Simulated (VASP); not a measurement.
B2Pd3Pt:

```
B Pd Pt
1.0
     4.15330    0.00000    0.00000
    -2.07665    3.59686    0.00000
     0.00000    0.00000    5.69766
B Pd Pt
2 3 1
Cartesian
  0.0000 2.3979 0.0000
  2.0767 1.1990 0.0000
  0.0000 2.3979 2.8488
  2.0767 1.1990 2.8488
  0.0000 0.0000 0.0000
  0.0000 0.0000 2.8488
```

The cell was generated, and may not be a known phase.

* Program: VASP 6.6.1
* Task: relaxation of cell and atoms
* Functional: PBE
* Potentials or basis: VASP PAW PBE potentials, release 64 (B, Pd, Pt)
* Cutoff: 500 eV
* k mesh: 5 × 5 × 3
* Occupations: gaussian, width 0.2 eV
* Spin: no spin polarisation

At the start: pressure 19.2 GPa; volume 14.19 Å³/atom.

Question: Where does the relaxation end?

Answer: Over 6 steps the energy falls by 309.3 meV/atom and the volume is 14.26 Å³/atom (+0.5 %); space group P6/mmm (No. 191, to 0.1 Å) before and after.

The path:
| step | energy change (eV) | largest force (eV/Å) | pressure (GPa) | volume (Å³) |
| --- | --- | --- | --- | --- |
| 1 | 0.0000 | 0.0000 | 19.16 | 85.12 |
| 2 | -0.2184 | 0.0000 | -20.11 | 106.30 |
| 3 | -1.1993 | 0.0000 | -8.82 | 94.80 |
| 4 | -1.2016 | 0.0000 | -8.07 | 94.39 |
| 5 | -1.7908 | 0.0000 | -3.17 | 87.77 |
| 6 | -1.8560 | 0.0000 | 0.14 | 85.54 |

Final structure:
```cif
data_structure
_symmetry_space_group_name_H-M 'P 1'
_symmetry_Int_Tables_number 1
_cell_length_a 4.4592
_cell_length_b 4.4592
_cell_length_c 4.9673
_cell_angle_alpha 90.000
_cell_angle_beta 90.000
_cell_angle_gamma 120.000
_cell_volume 85.54
loop_
_atom_site_label
_atom_site_type_symbol
_atom_site_fract_x
_atom_site_fract_y
_atom_site_fract_z
_atom_site_occupancy
B1 B 0.33333 0.66667 0.00000 1
B2 B 0.66667 0.33333 0.00000 1
Pd1 Pd 0.33333 0.66667 0.50000 1
Pd2 Pd 0.66667 0.33333 0.50000 1
Pd3 Pd 0.00000 0.00000 0.00000 1
Pt1 Pt 0.00000 0.00000 0.50000 1
```

Caveat: the k points lie up to 0.42 Å⁻¹ apart in the final cell, too coarse for converged energies and pressures of a metal.

The PBE cell relaxation behind this (6 atoms in its input) took 3 min of wall time on one MPI rank of Intel Xeon (Emerald Rapids). Command: `mpirun -np 1 vasp_std > vasp.out`. The host was shared with other jobs, which can slow a run.
